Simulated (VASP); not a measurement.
Write the native input for VASP 6.6.1 that does the following.

| Item | Value |
| --- | --- |
| Task | single point |
| Functional | PBE |
| Potentials or basis | VASP PAW PBE potentials, release 64 (Al, Ga_d, Sb) |
| Cutoff | 500 eV |
| k mesh | 8 × 6 × 6 |
| Occupations | gaussian, width 0.1 eV |
| Spin | no spin polarisation |
| Dipole correction | no |
| Further INCAR settings | ALGO = Normal; EDIFF = 1e-06; NBANDS = 41 |

The structure of AlGa3Sb4 lies in POSCAR:

```
AlGa3Sb4
1.0
    0.0000000000     -3.0856217800     -3.1314465632
    3.0824084943      6.1691548729     -3.1293268570
    6.1657874439     -3.0845530282      3.1303619393
Al Ga Sb
1 3 4
Direct
    0.7500238931      0.5000652383      0.2503405024
    0.5001001667      0.0001804531      0.5003512038
    0.2502946746      0.5003189406      0.7499489739
   -0.0003070734     -0.0003520056     -0.0004059683
    0.8126275362      0.6249258774      0.9372140393
    0.5620275435      0.1243839514      0.1873499144
    0.3125239201      0.6250919044      0.4377219420
    0.0627093391      0.1253856406      0.6874793925
```

This cell differs from its parent crystal: strained cell.

These files were run (other wordings do the same):

INCAR

```
SYSTEM = AlGa3Sb4
PREC = Accurate
ENCUT = 500
EDIFF = 1E-6
ISMEAR = 0
SIGMA = 0.1
LREAL = .False.
LASPH = .True.
NELM = 120
ALGO = Normal
ISIF = 2
LWAVE = .False.
LCHARG = .False.
GGA = PE
NBANDS = 41
GGA_COMPAT = .False.
```

KPOINTS

```
regular mesh
0
Gamma
  8 6 6
  0 0 0
```

Potentials or basis: VASP PAW PBE potentials, release 64 (Al, Ga_d, Sb).

The run is started by

```sh
$ cat potpaw_PBE.64/Al/POTCAR potpaw_PBE.64/Ga_d/POTCAR potpaw_PBE.64/Sb/POTCAR > POTCAR
$ mpirun -np 1 vasp_std > vasp.out
```

It gave:

| Quantity | Value |
| --- | --- |
| Pressure | 0.5 GPa |
| Largest force | 0.011 eV/Å |
| Band gap on the k mesh | 0.04 eV |

Caveat: the cell differs from its parent crystal (strained cell); the smearing spreads over this small gap; semilocal functionals underestimate gaps, and a narrow one can read as zero; spin-orbit coupling is left out, which moves the levels of the heavy elements.

Wall time 24 min on 1 thread of Intel Xeon 8259CL (shared host), peak memory 1.1 GiB.
